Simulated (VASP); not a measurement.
# Zn (Fm-3m) in VASP: single point with r2SCAN

Aim: the single point of Zn with r2SCAN.

All numbers are computed with VASP 6.6.1; they aren't measurements. Logs are shortened: lines on timing, memory, paths and dates and some standing lists are left out, and cuts for length are marked.

### 1 The cell of the first run

The structure is cubic, space group Fm-3m (No. 225). The conventional cell has a = 3.892 Å, b = 3.892 Å, c = 3.892 Å, α = 90.00°, β = 90.00°, γ = 90.00°. Within 3.6 Å of Zn (site symmetry m-3m) lie 12 Zn at 2.75 Å.

This isn't the form of Zn at room conditions, which is hcp.

### 2 Single point, r2SCAN (14.74 Å³/atom)

POSCAR

```
Zn
1.0
    0.0000000000      1.9460093876      1.9460093876
    1.9460093876      0.0000000000      1.9460093876
    1.9460093876      1.9460093876      0.0000000000
Zn
1
Direct
    0.0000000000      0.0000000000      0.0000000000
```

INCAR.step1

```
SYSTEM = Zn
ALGO = Normal
EDIFF = 1E-5
ENCUT = 550
GGA = PE
GGA_COMPAT = .False.
ISMEAR = 0
LASPH = .True.
LCHARG = .False.
LREAL = .False.
LWAVE = .True.
NBANDS = 12
NELM = 120
PREC = Accurate
SIGMA = 0.05
```

INCAR.step2

```
SYSTEM = Zn
ALGO = Normal
EDIFF = 1E-6
ENCUT = 550
GGA_COMPAT = .False.
ISIF = 2
ISMEAR = 0
ISTART = 1
LASPH = .True.
LCHARG = .False.
LMIXTAU = .True.
LREAL = .False.
LWAVE = .False.
METAGGA = R2SCAN
NBANDS = 12
NELM = 120
PREC = Accurate
SIGMA = 0.05
```

KPOINTS

```
k-points
0
Gamma
  18 18 18
  0 0 0
```

Potentials or basis: VASP PAW PBE potentials, release 64 (Zn).

Command:

```bash
cat potpaw_PBE.64/Zn/POTCAR > POTCAR
cp INCAR.step1 INCAR
mpirun -np 1 vasp_std > vasp.out
cp INCAR.step2 INCAR
mpirun -np 1 vasp_std > vasp.out
```

OUTCAR:

```text
SYSTEM = Zn
   EDIFF = 1E-6
   ENCUT = 550
   ISIF = 2
   ISMEAR = 0
   ISTART = 1
   LASPH = .True.
   LREAL = .False.
   METAGGA = R2SCAN
   NELM = 120
   PREC = Accurate

 ion  position               nearest neighbor table
   1  0.000  0.000  0.000-

  LATTYP: Found a face centered cubic cell.
 ALAT       =     3.8920187752

  Lattice vectors:

 A1 = (   0.0000000000,   1.9460093876,   1.9460093876)
 A2 = (   1.9460093876,   0.0000000000,   1.9460093876)
 A3 = (   1.9460093876,   1.9460093876,   0.0000000000)

Analysis of symmetry for initial positions (statically):
=====================================================================
 Subroutine PRICEL returns:
 Original cell was already a primitive cell.

 Routine SETGRP: Setting up the symmetry group for a
 face centered cubic supercell.

 Subroutine GETGRP returns: Found 48 space group operations
 (whereof 48 operations were pure point group operations)
 out of a pool of 48 trial point group operations.

The static configuration has the point symmetry O_h .

Analysis of symmetry for dynamics (positions and initial velocities):
=====================================================================
 Subroutine PRICEL returns:
 Original cell was already a primitive cell.

 Routine SETGRP: Setting up the symmetry group for a
 face centered cubic supercell.

 Subroutine GETGRP returns: Found 48 space group operations
 (whereof 48 operations were pure point group operations)
 out of a pool of 48 trial point group operations.

The dynamic configuration has the point symmetry O_h .

 Subroutine INISYM returns: Found 48 space group operations
 (whereof 48 operations are pure point group operations),
 and found     1 'primitive' translations

----------------------------------------------------------------------------------------

                                     Primitive cell

  volume of cell :      14.7389

  direct lattice vectors                    reciprocal lattice vectors
     0.000000000  1.946009388  1.946009388    -0.256936068  0.256936068  0.256936068
     1.946009388  0.000000000  1.946009388     0.256936068 -0.256936068  0.256936068
     1.946009388  1.946009388  0.000000000     0.256936068  0.256936068 -0.256936068

  length of vectors
     2.752072868  2.752072868  2.752072868     0.445026324  0.445026324  0.445026324

  position of ions in fractional coordinates (direct lattice)
     0.000000000  0.000000000  0.000000000

  ion indices of the primitive-cell ions
   primitive index   ion index
                 1           1

----------------------------------------------------------------------------------------

 KPOINTS: k-points

Automatic generation of k-mesh.
 Grid dimensions read from file:
 generate k-points for:   18   18   18

 Generating k-lattice:

  Cartesian coordinates                     Fractional coordinates (reciprocal lattice)
    -0.014274226  0.014274226  0.014274226     0.055555556  0.000000000  0.000000000
     0.014274226 -0.014274226  0.014274226     0.000000000  0.055555556  0.000000000
     0.014274226  0.014274226 -0.014274226     0.000000000  0.000000000  0.055555556

  Length of vectors
     0.024723685  0.024723685  0.024723685

  Shift w.r.t. Gamma in fractional coordinates (k-lattice)
     0.000000000  0.000000000  0.000000000

 Subroutine IBZKPT returns following result:
 ===========================================

 Found    195 irreducible k-points:

 Following reciprocal coordinates:
            Coordinates               Weight
  0.000000  0.000000  0.000000      1.000000
  0.055556  0.000000  0.000000      8.000000
  0.111111  0.000000  0.000000      8.000000
  0.166667  0.000000  0.000000      8.000000
  0.222222  0.000000  0.000000      8.000000
  0.277778  0.000000  0.000000      8.000000
[... 16 lines left out ...]
 -0.277778  0.055556  0.000000     24.000000
 -0.222222  0.055556  0.000000     24.000000
 [... further k-points ...]
   k-points           NKPTS =    195   k-points in BZ     NKDIM =    195   number of bands    NBANDS=     12
   number of dos      NEDOS =    301   number of ions     NIONS =      1
   total plane-waves  NPLWV =  13824
   dimension x,y,z NGX =    24 NGY =   24 NGZ =   24
   dimension x,y,z NGXF=    48 NGYF=   48 NGZF=   48
   ions per type =               1
   NGX,Y,Z   is equivalent  to a cutoff of  14.50, 14.50, 14.50 a.u.
   NGXF,Y,Z  is equivalent  to a cutoff of  29.00, 29.00, 29.00 a.u.
 SYSTEM =  Zn
   PREC   = accura    normal or accurate (medium, high low for compatibility)
   ISTART =      1    job   : 0-new  1-cont  2-samecut
   ICHARG =      0    charge: 1-file 2-atom 10-const
   ISPIN  =      1    spin polarized calculation?
   LNONCOLLINEAR =      F non collinear calculations
   LSORBIT =      F    spin-orbit coupling
   LASPH  =      T    aspherical Exc in radial PAW
   ENCUT  =  550.0 eV  40.42 Ry    6.36 a.u.   5.26  5.26  5.26*2*pi/ulx,y,z
   NELM   =    120;   NELMIN=  2; NELMDL=  0     # of ELM steps
   EDIFF  = 0.1E-05   stopping-criterion for ELM
   LREAL  =      F    real-space projection
   EDIFFG = 0.1E-04   stopping-criterion for IOM
   NSW    =      0    number of steps for IOM
   IBRION =     -1    ionic relax: 0-MD 1-quasi-New 2-CG
   NFREE  =      0    steps in history (QN), initial steepest desc. (CG)
   ISIF   =      2    stress and relaxation
   ISYM   =      2    0-nonsym 1-usesym 2-fastsym
   POTIM  = 0.5000    time-step for ionic-motion
   TEBEG  =    0.0;   TEEND  =   0.0 temperature during run
   PSTRESS=    0.0 pullay stress
   NELECT =      12.0000    total number of electrons
   NUPDOWN=      -1.0000    fix difference up-down
   EMIN   =  10.00;   EMAX   =-10.00  energy-range for DOS
   EFERMI =   0.00;   METHOD = LEGACY
   ISMEAR =     0;   SIGMA  =   0.05  broadening in eV -4-tet -1-fermi 0-gaus
   EFERMI_NEDOS =   21; number of points for ismear=-14 and -15
   IALGO  =     38    algorithm
   IMIX   =      4    mixing-type and parameters
     AMIX     =   0.40;   BMIX     =  1.00
     AMIX_MAG =   1.60;   BMIX_MAG =  1.00
  volume/ion in A,a.u.               =      14.74        99.46
  Fermi-wavevector in a.u.,A,eV,Ry     =   1.528670  2.888767 31.794516  2.336831
  Thomas-Fermi vector in A             =   2.636396
   LORBIT       =      0    0 simple, 1 ext, 2 COOP (PROOUT), +10 PAW based schemes
   METAGGA = R2SCAN    functional components
   LHFCALC =     F    Hartree Fock is set to
   AEXX    =    0.0000 exact exchange contribution
   IVDW    =     0    specifies the selected vdW correction
   LEPSILON=     F    determine dielectric tensor
   LRPA    =     F    only Hartree local field effects (RPA)
 non-spin polarized calculation
 Gauss-broadening in eV      SIGMA  =   0.05
  energy-cutoff  :      550.00
  volume of cell :       14.74
 maximum number of plane-waves:       444
 NGX is ok and might be reduce to    24

 number of electron      12.0000008 magnetization

 Free energy of the ion-electron system (eV)
  ---------------------------------------------------
  ext. energy  EPLUGINS =         0.00000000
  ---------------------------------------------------
  free energy    TOTEN  =        -8.86480965 eV

  energy without entropy =       -8.86423541  energy(sigma->0) =       -8.86452253

 E-fermi :   3.0965     XC(G=0): -12.8534

 val. band max:        3.0908213659   @ k =  -0.4444   0.2222   0.0000
 cond. band min:       3.1310942039   @ k =  -0.3889   0.3889   0.0556
 fundamental gap:      0.0402728380
 Fermi energy:         3.0965456868

 k-point     1 :       0.0000    0.0000    0.0000
  band No.  band energies     occupation
      1      -7.9138      2.00000
      2      -4.8557      2.00000
      3      -4.8557      2.00000
      4      -4.8557      2.00000
      5      -4.4485      2.00000
      6      -4.4485      2.00000
      7      22.9390      0.00000
      8      22.9390      0.00000
      9      22.9390      0.00000
     10      23.0870      0.00000
     11      25.3727      0.00000
     12      25.3727      0.00000

 k-point     2 :       0.0556    0.0000    0.0000
  band No.  band energies     occupation
      1      -7.8141      2.00000
      2      -4.8646      2.00000
      3      -4.8441      2.00000
      4      -4.8441      2.00000
      5      -4.4520      2.00000
      6      -4.4520      2.00000
      7      20.8700      0.00000
      8      22.5453      0.00000
      9      22.5453      0.00000
     10      23.0073      0.00000
     11      25.9379      0.00000
     12      25.9379      0.00000

 k-point     3 :       0.1111    0.0000    0.0000
  band No.  band energies     occupation
      1      -7.5189      2.00000
      2      -4.8856      2.00000
      3      -4.8143      2.00000
      4      -4.8143      2.00000
      5      -4.4583      2.00000
      6      -4.4583      2.00000
      7      17.9482      0.00000
      8      21.8394      0.00000
      9      21.8394      0.00000
     10      22.9011      0.00000
     11      27.1551      0.00000
     12      27.1551      0.00000
[... 286 lines left out ...]
 k-point    23 :      -0.2778    0.0556    0.0000
  band No.  band energies     occupation
      1      -5.7746      2.00000
      2      -4.7989      2.00000
      3      -4.7730      2.00000
      4      -4.5040      2.00000
      5      -4.3830      2.00000
      6      -4.0152      2.00000
      7       8.9706      0.00000
      8      17.8957      0.00000
      9      21.3365      0.00000
     10      22.6360      0.00000
     11      24.3801      0.00000
     12      25.6028      0.00000

 k-point    24 :      -0.2222    0.0556    0.0000
  band No.  band energies     occupation
      1      -6.1852      2.00000
      2      -4.8468      2.00000
      3      -4.7521      2.00000
      4      -4.7354      2.00000
      5      -4.4575      2.00000
      6      -4.2969      2.00000
      7      11.5146      0.00000
      8      18.1707      0.00000
      9      21.9333      0.00000
     10      23.1284      0.00000
     11      25.3807      0.00000
     12      26.1719      0.00000

 [... further k-points ...]

------------------------ aborting loop because EDIFF is reached ----------------------------------------

  FORCE on cell =-STRESS in cart. coord.  units (eV):
  Direction    XX          YY          ZZ          XY          YZ          ZX
  --------------------------------------------------------------------------------------
  -------------------------------------------------------------------------------------
  Total       -0.2028975     -0.2028975     -0.2028975      0.0000000      0.0000000      0.0000000
  in kB      -22.0557821    -22.0557821    -22.0557821      0.0000000      0.0000000      0.0000000
  external PRESSURE =     -22.0557821 kB  Pullay stress =       0.0000000 kB

 VOLUME and BASIS-vectors are now :
 -----------------------------------------------------------------------------
  energy-cutoff  :      550.00
  volume of cell :       14.74
      direct lattice vectors                 reciprocal lattice vectors
     0.000000000  1.946009388  1.946009388    -0.256936068  0.256936068  0.256936068
     1.946009388  0.000000000  1.946009388     0.256936068 -0.256936068  0.256936068
     1.946009388  1.946009388  0.000000000     0.256936068  0.256936068 -0.256936068

 POSITION                                       TOTAL-FORCE (eV/Angst)
 -----------------------------------------------------------------------------------
      0.00000      0.00000      0.00000         0.000000      0.000000      0.000000
 -----------------------------------------------------------------------------------
    total drift:                                0.000000      0.000000      0.000000

  FREE ENERGIE OF THE ION-ELECTRON SYSTEM (eV)
  ---------------------------------------------------
  free  energy   TOTEN  =        -8.8648096512 eV

  energy  without entropy=       -8.8642354125  energy(sigma->0) =       -8.86452253
```

It took 2 min on 1 thread of Intel Xeon 8481C, shared host; peak memory 0.17 GiB.

Results:

```yaml
Free_energy: -8.8648 eV
Pressure: -2.2 GPa
Band_gap_on_the_k_mesh: zero (bands 6 and 7 overlap by 3.08 eV)
```

Caveat: the PAW data sets were made with another functional, which shifts forces and pressure a little.

The gap in the log of VASP goes by the Fermi energy; the results here count the filled bands.